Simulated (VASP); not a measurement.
Input of a VASP 6.6.1 run:

INCAR

```
  ALGO = Normal
  EDIFF = 1E-6
  ENCUT = 500
  GGA = PE
  GGA_COMPAT = F
  ISIF = 2
  ISMEAR = 0
  LASPH = T
  LCHARG = F
  LREAL = F
  LWAVE = F
  NBANDS = 28
  NELM = 120
  PREC = Accurate
  SIGMA = 0.2
```

Contents of KPOINTS:

```
k-points
0
Gamma
  4 4 3
```

Contents of POSCAR:

```
Si6Sn
1.0
    5.3280605167     -2.5376878787     -0.2821505959
    5.3280605167      2.5376878787     -0.2821505959
   -2.2361996450      0.0000000000      4.7285770237
Si Sn
6 1
Direct
    0.0000000000      0.5000000000      0.0000000000
    0.5000000000      0.0000000000      0.0000000000
    0.7610189727      0.2389810273      0.5000000000
    0.2389810273      0.7610189727      0.5000000000
    0.0000000000      0.5000000000      0.5000000000
    0.5000000000      0.0000000000      0.5000000000
    0.5000000000      0.5000000000      0.0000000000
```

Potentials or basis: VASP PAW PBE potentials, release 64 (Si, Sn_d).

Command:

```console
$ cat potpaw_PBE.64/Si/POTCAR potpaw_PBE.64/Sn_d/POTCAR > POTCAR
$ mpirun -np 1 vasp_std > vasp.out
```

Q: Predict the pressure.

A: -0.1 GPa.

Q: Estimate the largest force.

A: 0.026 eV/Å.

Q: Predict the band gap on the k mesh.

A: Zero (bands 19 and 20 overlap by 1.37 eV).

Forces on the atoms (eV/Å):
```
Si   0.000  0.000  0.000
Si   0.000  0.000  0.000
Si   0.000 -0.026  0.000
Si   0.000  0.026  0.000
Si   0.000  0.000  0.000
Si   0.000  0.000  0.000
Sn   0.000  0.000  0.000
```

Caveat: the k points lie up to 0.42 Å⁻¹ apart, too coarse for converged energies and pressures of a metal; spin-orbit coupling is left out, which moves the levels of the heavy elements.

The PBE single point behind this (7 atoms in its input) took 76 s on one MPI rank of Intel Xeon 8481C. The host was shared with other jobs.
